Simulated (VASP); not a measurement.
# LaO2 (P1) in VASP: single point with LDA

Aim: the single point of LaO2 with LDA.

Program: VASP 6.6.1. These are calculated values, not measurements. Logs are shortened: lines on timing, memory, paths and dates and some standing lists are left out, and cuts for length are marked.

## Step 1: The cell of the first run

The typed cell holds 3 atoms: a = 4.153 Å, b = 4.068 Å, c = 4.061 Å, α = 57.94°, β = 58.58°, γ = 60.58°.

## Step 2: Single point, LDA

INCAR

```
SYSTEM = LaO2
PREC     = Accurate       ! precision mode
ENCUT    = 600            ! plane-wave cutoff, eV
EDIFF    = 1E-6           ! SCF threshold, eV
ISMEAR   = 1              ! smearing method
SIGMA    = 0.0582         ! smearing width, eV
LREAL    = .FALSE.        ! projectors in reciprocal space
LASPH    = .TRUE.         ! aspherical terms in the spheres
NELM     = 200            ! most SCF steps
ALGO     = Normal         ! electronic algorithm
ISIF     = 2              ! what is computed and relaxed
LWAVE    = .FALSE.        ! write WAVECAR
LCHARG   = .TRUE.         ! write CHGCAR
LELF     = .TRUE.         ! ELF
LVHAR    = .TRUE.       
NBANDS   = 18             ! bands
GGA_COMPAT= .FALSE.      
LMAXMIX  = 6              ! l up to which the mixer works
```

KPOINTS

```
regular mesh
0
G
  5 6 6
  0 0 0
```

POSCAR

```
LaO2
1.0
   -0.0132330300      2.9793735700      2.8931563000
    2.9173366100      0.0457780100      2.8341452700
    2.8689418900      2.8719668100      0.0941727300
La O
1 2
Direct
    0.0136670000      0.0289260000      0.0271620000
    0.3102640000      0.1608410000      0.3014950000
    0.7887100000      0.8406460000      0.7575910000
```

Potentials or basis: VASP PAW LDA potentials, release 64 (La, O).

The run is started by

```sh
$ cat potpaw_LDA.64/La/POTCAR potpaw_LDA.64/O/POTCAR > POTCAR
$ mpirun -np 1 vasp_std > vasp.out
```

OUTCAR:

```text
SYSTEM = LaO2
   PREC = Accurate
   ENCUT = 600
   EDIFF = 1E-6
   ISMEAR = 1
   LREAL = .FALSE.
   LASPH = .TRUE.
   NELM = 200
   ISIF = 2

 ion  position               nearest neighbor table
   1  0.014  0.029  0.027-   3 2.31   3 2.38   2 2.38   2 2.40   2 2.40   3 2.63   3 2.68
   2  0.310  0.161  0.301-   1 2.38   1 2.40   1 2.40
   3  0.789  0.841  0.758-   1 2.31   1 2.38   1 2.63   1 2.68

  LATTYP: Found a triclinic cell.
 ALAT       =     3.9366400270
 B/A-ratio  =     1.0534393240
 C/A-ratio  =     1.0314705415
 COS(alpha) =     0.0013725419
 COS(beta)  =     0.4829481622
 COS(gamma) =     0.5066390766

  Lattice vectors:

 A1 = (  -0.0483947200,   2.8261888000,  -2.7399725400)
 A2 = (  -2.9305696400,   2.9335955600,   0.0590110300)
 A3 = (   2.8689418900,   2.8719668100,   0.0941727300)

Analysis of symmetry for initial positions (statically):
=====================================================================
 Subroutine PRICEL returns:
 Original cell was already a primitive cell.

 Routine SETGRP: Setting up the symmetry group for a
 triclinic supercell.

 Subroutine GETGRP returns: Found  1 space group operations
 (whereof  1 operations were pure point group operations)
 out of a pool of  2 trial point group operations.

The static configuration has the point symmetry C_1 .

Analysis of symmetry for dynamics (positions and initial velocities):
=====================================================================
 Subroutine PRICEL returns:
 Original cell was already a primitive cell.

 Routine SETGRP: Setting up the symmetry group for a
 triclinic supercell.

 Subroutine GETGRP returns: Found  1 space group operations
 (whereof  1 operations were pure point group operations)
 out of a pool of  2 trial point group operations.

The dynamic configuration has the point symmetry C_1 .

 Subroutine INISYM returns: Found  1 space group operations
 (whereof  1 operations are pure point group operations),
 and found     1 'primitive' translations

----------------------------------------------------------------------------------------

                                     Primitive cell

  volume of cell :      47.3747

  direct lattice vectors                    reciprocal lattice vectors
    -0.013233030  2.979373570  2.893156300    -0.171721536  0.165832413  0.174083542
     2.917336610  0.045778010  2.834145270     0.169467444 -0.175231496  0.181228597
     2.868941890  2.871966810  0.094172730     0.175442391  0.178952291 -0.183482687

  length of vectors
     4.152974279  4.067594859  4.060528220     0.295455165  0.303758286  0.310595962

  position of ions in fractional coordinates (direct lattice)
     0.013667000  0.028926000  0.027162000
     0.310264000  0.160841000  0.301495000
     0.788710000  0.840646000  0.757591000

  ion indices of the primitive-cell ions
   primitive index   ion index
                 1           1
                 2           2
                 3           3

----------------------------------------------------------------------------------------

 KPOINTS: regular mesh

Automatic generation of k-mesh.
 Grid dimensions read from file:
 generate k-points for:    5    6    6

 Generating k-lattice:

  Cartesian coordinates                     Fractional coordinates (reciprocal lattice)
    -0.034344307  0.033166483  0.034816708     0.200000000  0.000000000 -0.000000000
     0.028244574 -0.029205249  0.030204766     0.000000000  0.166666667  0.000000000
     0.029240398  0.029825382 -0.030580448    -0.000000000  0.000000000  0.166666667

  Length of vectors
     0.059091033  0.050626381  0.051765994

  Shift w.r.t. Gamma in fractional coordinates (k-lattice)
     0.000000000  0.000000000  0.000000000

 Subroutine IBZKPT returns following result:
 ===========================================

 Found     92 irreducible k-points:

 Following reciprocal coordinates:
            Coordinates               Weight
  0.000000  0.000000  0.000000      1.000000
  0.200000  0.000000  0.000000      2.000000
  0.400000  0.000000  0.000000      2.000000
 -0.000000  0.166667 -0.000000      2.000000
  0.200000  0.166667  0.000000      2.000000
  0.400000  0.166667  0.000000      2.000000
[... 16 lines left out ...]
  0.200000  0.166667  0.166667      2.000000
  0.400000  0.166667  0.166667      2.000000
 [... further k-points ...]
   k-points           NKPTS =     92   k-points in BZ     NKDIM =     92   number of bands    NBANDS=     18
   number of dos      NEDOS =    301   number of ions     NIONS =      3
   total plane-waves  NPLWV =  36864
   dimension x,y,z NGX =    36 NGY =   32 NGZ =   32
   dimension x,y,z NGXF=    72 NGYF=   64 NGZF=   64
   ions per type =               1   2
   NGX,Y,Z   is equivalent  to a cutoff of  14.41, 13.08, 13.10 a.u.
   NGXF,Y,Z  is equivalent  to a cutoff of  28.82, 26.16, 26.20 a.u.
 SYSTEM =  LaO2
   PREC   = accura    normal or accurate (medium, high low for compatibility)
   ISTART =      0    job   : 0-new  1-cont  2-samecut
   ICHARG =      2    charge: 1-file 2-atom 10-const
   ISPIN  =      1    spin polarized calculation?
   LNONCOLLINEAR =      F non collinear calculations
   LSORBIT =      F    spin-orbit coupling
   LASPH  =      T    aspherical Exc in radial PAW
   ENCUT  =  600.0 eV  44.10 Ry    6.64 a.u.   8.29  8.12  8.11*2*pi/ulx,y,z
   NELM   =    200;   NELMIN=  2; NELMDL= -5     # of ELM steps
   EDIFF  = 0.1E-05   stopping-criterion for ELM
   LREAL  =      F    real-space projection
   EDIFFG = 0.1E-04   stopping-criterion for IOM
   NSW    =      0    number of steps for IOM
   IBRION =     -1    ionic relax: 0-MD 1-quasi-New 2-CG
   NFREE  =      0    steps in history (QN), initial steepest desc. (CG)
   ISIF   =      2    stress and relaxation
   ISYM   =      2    0-nonsym 1-usesym 2-fastsym
   POTIM  = 0.5000    time-step for ionic-motion
   TEBEG  =    0.0;   TEEND  =   0.0 temperature during run
   PSTRESS=    0.0 pullay stress
   NELECT =      23.0000    total number of electrons
   NUPDOWN=      -1.0000    fix difference up-down
   EMIN   =  10.00;   EMAX   =-10.00  energy-range for DOS
   EFERMI =   0.00;   METHOD = LEGACY
   ISMEAR =     1;   SIGMA  =   0.06  broadening in eV -4-tet -1-fermi 0-gaus
   EFERMI_NEDOS =   21; number of points for ismear=-14 and -15
   IALGO  =     38    algorithm
   IMIX   =      4    mixing-type and parameters
     AMIX     =   0.40;   BMIX     =  1.00
     AMIX_MAG =   1.60;   BMIX_MAG =  1.00
  volume/ion in A,a.u.               =      15.79       106.57
  Fermi-wavevector in a.u.,A,eV,Ry     =   1.286674  2.431461 22.524855  1.655530
  Thomas-Fermi vector in A             =   2.418734
   LORBIT       =      0    0 simple, 1 ext, 2 COOP (PROOUT), +10 PAW based schemes
   GGA     = CA    functional components
   LHFCALC =     F    Hartree Fock is set to
   AEXX    =    0.0000 exact exchange contribution
   IVDW    =     0    specifies the selected vdW correction
   LEPSILON=     F    determine dielectric tensor
   LRPA    =     F    only Hartree local field effects (RPA)
 non-spin polarized calculation
 Methfessel and Paxton  Order N= 1 SIGMA  =   0.06
  energy-cutoff  :      600.00
  volume of cell :       47.37
 maximum number of plane-waves:      1596
 NGX is ok and might be reduce to    36
   NGX = 17   NGY = 17   NGZ = 17

 number of electron      23.0000000 magnetization

 Free energy of the ion-electron system (eV)
  ---------------------------------------------------
  ext. energy  EPLUGINS =         0.00000000
  ---------------------------------------------------
  free energy    TOTEN  =       -24.58828126 eV

  energy without entropy =      -24.58760821  energy(sigma->0) =      -24.58805691

 E-fermi :   4.4926     XC(G=0): -10.7010

 val. band max:        4.4909153568   @ k =  -0.0000   0.3333   0.1667
 cond. band min:       4.5000610272   @ k =   0.2000  -0.3333   0.3333
 fundamental gap:      0.0091456703
 Fermi energy:         4.4925646866

 k-point     1 :       0.0000    0.0000    0.0000
  band No.  band energies     occupation
      1     -24.8378      2.00000
      2     -11.4436      2.00000
      3     -10.4993      2.00000
      4      -8.4978      2.00000
      5      -8.2769      2.00000
      6      -8.1175      2.00000
[... 10 lines left out ...]
     17      10.2073      0.00000
     18      10.2583      0.00000

 k-point     2 :       0.2000    0.0000    0.0000
  band No.  band energies     occupation
      1     -24.7868      2.00000
      2     -11.8974      2.00000
      3     -10.7553      2.00000
      4      -8.5769      2.00000
      5      -8.2293      2.00000
      6      -7.6150      2.00000
[... 10 lines left out ...]
     17      10.2331      0.00000
     18      10.2839      0.00000

 k-point     3 :       0.4000    0.0000    0.0000
  band No.  band energies     occupation
      1     -24.7020      2.00000
      2     -12.4900      2.00000
      3     -11.0992      2.00000
      4      -8.7049      2.00000
      5      -8.3271      2.00000
      6      -6.7274      2.00000
[... 10 lines left out ...]
     17      10.2108      0.00000
     18      10.2846      0.00000

 k-point     4 :      -0.0000    0.1667   -0.0000
  band No.  band energies     occupation
      1     -24.8049      2.00000
      2     -11.5571      2.00000
      3     -10.6586      2.00000
      4      -8.5469      2.00000
      5      -8.3416      2.00000
      6      -8.0074      2.00000
[... 10 lines left out ...]
     17      10.2282      0.00000
     18      10.2911      0.00000

 k-point     5 :       0.2000    0.1667    0.0000
  band No.  band energies     occupation
      1     -24.7722      2.00000
      2     -11.9448      2.00000
      3     -10.7681      2.00000
      4      -8.6415      2.00000
      5      -8.3427      2.00000
      6      -7.4852      2.00000
[... 10 lines left out ...]
     17      10.1983      0.00000
     18      10.2698      0.00000

 k-point     6 :       0.4000    0.1667    0.0000
  band No.  band energies     occupation
      1     -24.6913      2.00000
      2     -12.4758      2.00000
      3     -11.1536      2.00000
      4      -8.7745      2.00000
      5      -8.3557      2.00000
      6      -6.6623      2.00000
[... 10 lines left out ...]
     17      10.2451      0.00000
     18      10.2949      0.00000

 k-point     7 :      -0.4000    0.1667   -0.0000
  band No.  band energies     occupation
      1     -24.6746      2.00000
      2     -12.4879      2.00000
      3     -11.2974      2.00000
      4      -8.7622      2.00000
      5      -8.2893      2.00000
      6      -6.7345      2.00000
[... 10 lines left out ...]
     17      10.2396      0.00000
     18      10.3148      0.00000

 k-point     8 :      -0.2000    0.1667    0.0000
  band No.  band energies     occupation
      1     -24.7458      2.00000
      2     -11.9581      2.00000
      3     -11.0322      2.00000
      4      -8.6208      2.00000
      5      -8.1416      2.00000
      6      -7.6658      2.00000
[... 10 lines left out ...]
     17      10.2154      0.00000
     18      10.3090      0.00000
[... 229 lines left out ...]
     17      10.2392      0.00000
     18      10.3243      0.00000

 k-point    20 :      -0.4000    0.0000    0.1667
  band No.  band energies     occupation
      1     -24.6646      2.00000
      2     -12.4372      2.00000
      3     -11.7289      2.00000
      4      -8.4496      2.00000
      5      -7.9951      2.00000
      6      -6.8605      2.00000
[... 10 lines left out ...]
     17      10.1990      0.00000
     18      10.3018      0.00000

 k-point    21 :      -0.2000    0.0000    0.1667
  band No.  band energies     occupation
      1     -24.7218      2.00000
      2     -12.2345      2.00000
      3     -11.2400      2.00000
      4      -8.3462      2.00000
      5      -8.1737      2.00000
      6      -7.3474      2.00000
[... 10 lines left out ...]
     17      10.1636      0.00000
     18      10.2673      0.00000

 k-point    22 :       0.0000    0.1667    0.1667
  band No.  band energies     occupation
      1     -24.7844      2.00000
      2     -11.9691      2.00000
      3     -10.6501      2.00000
      4      -8.5126      2.00000
      5      -8.2519      2.00000
      6      -7.7137      2.00000
[... 10 lines left out ...]
     17      10.2119      0.00000
     18      10.2925      0.00000

 k-point    23 :       0.2000    0.1667    0.1667
  band No.  band energies     occupation
      1     -24.7887      2.00000
      2     -12.0688      2.00000
      3     -10.6377      2.00000
      4      -8.3631      2.00000
      5      -8.1869      2.00000
      6      -7.7098      2.00000
[... 10 lines left out ...]
     17      10.1785      0.00000
     18      10.3109      0.00000

 k-point    24 :       0.4000    0.1667    0.1667
  band No.  band energies     occupation
      1     -24.7163      2.00000
      2     -12.3882      2.00000
      3     -11.3259      2.00000
      4      -8.3285      2.00000
      5      -8.0654      2.00000
      6      -7.0861      2.00000
[... 10 lines left out ...]
     17      10.2018      0.00000
     18      10.2672      0.00000

 [... further k-points ...]

------------------------ aborting loop because EDIFF is reached ----------------------------------------

  FORCE on cell =-STRESS in cart. coord.  units (eV):
  Direction    XX          YY          ZZ          XY          YZ          ZX
  --------------------------------------------------------------------------------------
  -------------------------------------------------------------------------------------
  Total       -1.4077480     -1.0876536     -1.0390740      1.3385920      0.1913526     -0.6933520
  in kB      -47.6089746    -36.7836218    -35.1406973     45.2701718      6.4714009    -23.4486414
  external PRESSURE =     -39.8444312 kB  Pullay stress =       0.0000000 kB

 VOLUME and BASIS-vectors are now :
 -----------------------------------------------------------------------------
  energy-cutoff  :      600.00
  volume of cell :       47.37
      direct lattice vectors                 reciprocal lattice vectors
    -0.013233030  2.979373570  2.893156300    -0.171721536  0.165832413  0.174083542
     2.917336610  0.045778010  2.834145270     0.169467444 -0.175231496  0.181228597
     2.868941890  2.871966810  0.094172730     0.175442391  0.178952291 -0.183482687

 POSITION                                       TOTAL-FORCE (eV/Angst)
 -----------------------------------------------------------------------------------
      0.16213      0.12005      0.12408        -0.101107      0.458503      0.382463
      1.33009      1.79764      1.38188         0.666927     -0.221472      0.769535
      4.61549      4.56412      4.73572        -0.565820     -0.237032     -1.151998
 -----------------------------------------------------------------------------------
    total drift:                                0.000063      0.000242      0.000327

  FREE ENERGIE OF THE ION-ELECTRON SYSTEM (eV)
  ---------------------------------------------------
  free  energy   TOTEN  =       -24.5882812632 eV

  energy  without entropy=      -24.5876082135  energy(sigma->0) =      -24.58805691
```

Wall time 75 s (1 thread of Intel Xeon Platinum 8259CL at 2.50GHz (Skylake/Cascade Lake), shared host); peak memory 0.25 GiB.

What came out:

```yaml
Free_energy: -24.5883 eV
Pressure: -4.0 GPa
Largest_force: 1.305 eV/Å
Band_gap_on_the_k_mesh: zero (an odd number of electrons rules out a gap without spin polarisation)
```

Forces in eV/Å, atoms in the order of the input:
```
La  -0.101  0.459  0.382
O    0.667 -0.221  0.770
O   -0.566 -0.237 -1.152
```

Caveat: the k points lie up to 0.37 Å⁻¹ apart, too coarse for converged energies and pressures of a metal; spin-orbit coupling is left out, which moves the levels of the heavy elements; an odd number of electrons without spin polarisation forces a metal; a magnetic or distorted state may lie lower.
